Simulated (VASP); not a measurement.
# C (C2/m) in VASP: a series of runs, part 2 of 2

VASP 6.6.1. The steps go on from the part before.

## (3) Elastic constants, PBEsol

Contents of INCAR:

```
PREC = Accurate
ENCUT = 600
EDIFF = 1E-8
ISMEAR = 0
SIGMA = 0.01
LREAL = F
LASPH = T
NELM = 100
ALGO = Normal
ISIF = 3
LWAVE = F
LCHARG = F
GGA = PS
NBANDS = 11
IBRION = 6
NFREE = 2
POTIM = 0.015
NSW = 1
```

Contents of KPOINTS:

```
regular mesh
0
Gamma
  10 10 6
```

Contents of POSCAR:

```
C
1.0
    2.1294163077     -1.2294270350     -0.0096825278
    2.1294163077      1.2294270350     -0.0096825278
   -1.3963715765      0.0000000000      3.6516720855
C
2
Direct
    0.8333465325      0.8333465325      0.0000398525
    0.1666534675      0.1666534675      0.9999601475
```

Potentials or basis: VASP PAW PBE potentials, release 64 (C).

The run is started by

```console
$ cat potpaw_PBE.64/C/POTCAR > POTCAR
$ mpirun -np 1 vasp_std > vasp.out
```

OUTCAR:

```text
PREC = Accurate
   ENCUT = 600
   EDIFF = 1E-8
   ISMEAR = 0
   LREAL = F
   LASPH = T
   NELM = 100
   ISIF = 3
   GGA = PS
   IBRION = 6
   NFREE = 2
   POTIM = 0.015
   NSW = 1

 ion  position               nearest neighbor table
   1  0.833  0.833  0.000-   2 1.42   2 1.42   2 1.42
   2  0.167  0.167  1.000-   1 1.42   1 1.42   1 1.42

  LATTYP: Found a base centered monoclinic cell.
 ALAT       =     4.2588766420
 B/A-ratio  =     0.5773480372
 C/A-ratio  =     0.9179762528
 COS(beta)  =    -0.3614129774

  Lattice vectors:

 A1 = (   2.1294163077,  -1.2294270350,  -0.0096825278)
 A2 = (   2.1294163077,   1.2294270350,  -0.0096825278)
 A3 = (  -1.3963715765,   0.0000000000,   3.6516720855)

Analysis of symmetry for initial positions (statically):
=====================================================================
 Subroutine PRICEL returns:
 Original cell was already a primitive cell.

 Routine SETGRP: Setting up the symmetry group for a
 base centered monoclinic supercell.

 Subroutine GETGRP returns: Found  4 space group operations
 (whereof  4 operations were pure point group operations)
 out of a pool of  4 trial point group operations.

The static configuration has the point symmetry C_2h.

Analysis of symmetry for dynamics (positions and initial velocities):
=====================================================================
 Subroutine PRICEL returns:
 Original cell was already a primitive cell.

 Routine SETGRP: Setting up the symmetry group for a
 base centered monoclinic supercell.

 Subroutine GETGRP returns: Found  4 space group operations
 (whereof  4 operations were pure point group operations)
 out of a pool of  4 trial point group operations.

The dynamic configuration has the point symmetry C_2h.

 Subroutine INISYM returns: Found  4 space group operations
 (whereof  4 operations are pure point group operations),
 and found     1 'primitive' translations

----------------------------------------------------------------------------------------

                                     Primitive cell

  volume of cell :      19.0866

  direct lattice vectors                    reciprocal lattice vectors
     2.129416308 -1.229427035 -0.009682528     0.235215109 -0.406693513  0.089944465
     2.129416308  1.229427035 -0.009682528     0.235215109  0.406693513  0.089944465
    -1.396371576  0.000000000  3.651672085     0.001247361  0.000000000  0.274324133

  length of vectors
     2.458861199  2.458861199  3.909547621     0.478346912  0.478346912  0.274326969

  position of ions in fractional coordinates (direct lattice)
     0.833346533  0.833346533  0.000039853
     0.166653467  0.166653467  0.999960147

  ion indices of the primitive-cell ions
   primitive index   ion index
                 1           1
                 2           2

[... 557 lines left out ...]
      1     -12.4422      2.00000
      2      -5.8505      2.00000
      3      -2.5575      2.00000
      4      -0.0799      2.00000
      5       8.1712      0.00000
      6      12.6100      0.00000
      7      13.2425      0.00000
      8      19.1770      0.00000
      9      19.8264      0.00000
     10      23.2501      0.00000
     11      26.3381      0.00000

 [... further k-points ...]

[... ionic steps 4 to 16 ...]

--------------------------------------- Ionic step       17  -------------------------------------------

 number of electron       8.0000000 magnetization

------------------------ aborting loop because EDIFF is reached ----------------------------------------
[... 67 lines left out ...]
--------------------------------------- Ionic step       19  -------------------------------------------

 number of electron       8.0000000 magnetization

 Free energy of the ion-electron system (eV)
  ---------------------------------------------------
  ext. energy  EPLUGINS =         0.00000000
  ---------------------------------------------------
  free energy    TOTEN  =       -19.29674205 eV

  energy without entropy =      -19.29674205  energy(sigma->0) =      -19.29674205

 E-fermi :   3.3751     XC(G=0):  -9.9739

 val. band max:        3.2474437613   @ k =  -0.3000   0.3000   0.0000
 cond. band min:       4.7839613404   @ k =  -0.3000   0.4000   0.3333
 fundamental gap:      1.5365175791
 Fermi energy:         3.3750666028

 k-point     1 :       0.0000    0.0000    0.0000
  band No.  band energies     occupation
      1     -15.6676      2.00000
      2      -3.0753      2.00000
      3       0.9654      2.00000
      4       0.9673      2.00000
      5       7.4318      0.00000
      6      12.3157      0.00000
      7      12.3187      0.00000
      8      15.4641      0.00000
      9      16.8140      0.00000
     10      26.3865      0.00000
     11      26.4364      0.00000
[... 351 lines left out ...]
  FREE ENERGIE OF THE ION-ELECTRON SYSTEM (eV)
  ---------------------------------------------------
  free  energy   TOTEN  =       -19.2967420543 eV

  energy  without entropy=      -19.2967420543  energy(sigma->0) =      -19.29674205

 INTERNAL STRAIN TENSORS FROM STRAINED CELLS
 ============================================

 INTERNAL STRAIN TENSOR FOR ION    1 for displacements in x,y,z  (eV/Angst):
          X           Y           Z          XY          YZ          ZX
  --------------------------------------------------------------------------------
  x    13.51060   -13.46807    -0.00042     0.00005     0.00035    -0.10102
  y     0.00000     0.00000     0.00000   -13.42478     0.02382     0.00000
  z    -0.04136     0.08178    -0.05513    -0.00000     0.00004    -0.00102

 INTERNAL STRAIN TENSORS FROM DISPLACED ATOMS
 ============================================

 INTERNAL STRAIN TENSOR FOR ION    1 for displacements in x,y,z  (eV/Angst):
          X           Y           Z          XY          YZ          ZX
  --------------------------------------------------------------------------------
  x    13.45166   -13.41778    -0.00109     0.00000     0.00000    -0.09955
  y     0.00000     0.00000     0.00000   -13.43549     0.02262     0.00000
  z    -0.04100     0.08141    -0.05634     0.00000     0.00000    -0.00128

 INTERNAL STRAIN TENSOR FOR ION    2 for displacements in x,y,z  (eV/Angst):
          X           Y           Z          XY          YZ          ZX
  --------------------------------------------------------------------------------
  x   -13.45166    13.41778     0.00109     0.00000     0.00000     0.09955
  y     0.00000     0.00000     0.00000    13.43549    -0.02262     0.00000
  z     0.04100    -0.08141     0.05634     0.00000     0.00000     0.00128

 Eigenvectors and eigenvalues of the dynamical matrix
 ----------------------------------------------------

   1 f  =   47.637261 THz   299.313736 2PiTHz 1589.007976 cm-1   197.011791 meV
             X         Y         Z           dx          dy          dz
      3.549028  0.000000 -0.015992    -0.707099   -0.000000    0.003224
     -0.686567  0.000000  3.648299     0.707099    0.000000   -0.003224
[... 16 lines left out ...]
   5 f  =    0.000000 THz     0.000001 2PiTHz    0.000004 cm-1     0.000001 meV
             X         Y         Z           dx          dy          dz
      3.549028  0.000000 -0.015992     0.045464   -0.703078    0.060125
     -0.686567  0.000000  3.648299     0.045464   -0.703078    0.060125

   6 f/i=    0.000000 THz     0.000003 2PiTHz    0.000015 cm-1     0.000002 meV
             X         Y         Z           dx          dy          dz
      3.549028  0.000000 -0.015992    -0.705498   -0.044063    0.018212
     -0.686567  0.000000  3.648299    -0.705498   -0.044063    0.018212

--------------------------------------------------------------------------------------------------------

 ELASTIC MODULI CONTR FROM IONIC RELAXATION (kBar)
 Direction    XX          YY          ZZ          XY          YZ          ZX
 --------------------------------------------------------------------------------
 XX        -272.3942    271.7078      0.0227     -0.0000      0.0000      2.0160
 YY         271.7078   -271.0313     -0.0112      0.0000     -0.0000     -2.0106
 ZZ           0.0227     -0.0112     -0.0159     -0.0000      0.0000     -0.0006
 XY          -0.0000      0.0000     -0.0000   -271.7421      0.4574      0.0000
 YZ           0.0000     -0.0000      0.0000      0.4574     -0.0008     -0.0000
 ZX           2.0160     -2.0106     -0.0006      0.0000     -0.0000     -0.0149
 --------------------------------------------------------------------------------

 TOTAL ELASTIC MODULI (kBar)
 Direction    XX          YY          ZZ          XY          YZ          ZX
 --------------------------------------------------------------------------------
 XX        9815.9456   1782.0126    -20.4750     -0.0000      0.0000    -52.2168
 YY        1782.0126   9813.4430    -21.3678      0.0000     -0.0000     -0.5046
 ZZ         -20.4750    -21.3678     72.9290     -0.0000      0.0000     -0.0561
 XY          -0.0000      0.0000     -0.0000   4013.4687    -10.5557      0.0000
 YZ           0.0000     -0.0000      0.0000    -10.5557      7.4081     -0.0000
 ZX         -52.2168     -0.5046     -0.0561      0.0000     -0.0000     13.5156
 --------------------------------------------------------------------------------
```

Wall time 9.2 min (1 thread of AMD EPYC 7R43 (Zen 3), shared host); peak memory 0.21 GiB.

What came out:

| Property | Result |
| --- | --- |
| Voigt bulk modulus | 258 GPa |
| Highest phonon frequency at Γ | 1589 cm⁻¹ |

Phonon frequencies in cm⁻¹ (negative: imaginary):
```csv
q point,frequencies
"(0.000, 0.000, 0.000)",0 0 0 871 1589 1589
```

Elastic tensor in Voigt notation (GPa, in the Cartesian axes of the cell as first typed):
```
982 179  -2   0  -5   0
179 982  -2   0   0   0
 -2  -2   7   0   0   0
  0   0   0   1   0  -1
 -5   0   0   0   1   0
  0   0   0  -1   0 401
```

Clamped-ion elastic tensor (GPa):
```
1009  151   -2    0   -5    0
 151 1009   -2    0    0    0
  -2   -2    7    0    0    0
   0    0    0    1    0   -1
  -5    0    0    0    1    0
   0    0    0   -1    0  429
```

Note on the elastic constants: the pressures along x, y and z are 0.44, 0.44 and −0.21 GPa, from the first "in kB" line of OUTCAR. By the convention of its IBRION = 6 tables, VASP leaves the pressure out of the nine constants of the upper-left block (C11, C12, …, C33). The slopes of stress against strain, which give the moduli and decide stability, include it. So each of those nine had the mean of the pressures along its two axes added, and the others, such as C44, are unchanged. For a stress that isn't hydrostatic this is approximate, and the constants may still be off by about 0.64 GPa. The table in the OUTCAR excerpt is as VASP printed it.

Caveat: the PAW data sets were made with another functional, which shifts forces and pressure a little; this functional lacks dispersion, which binds the layers, so the pressure and a relaxed spacing across them are unreliable.
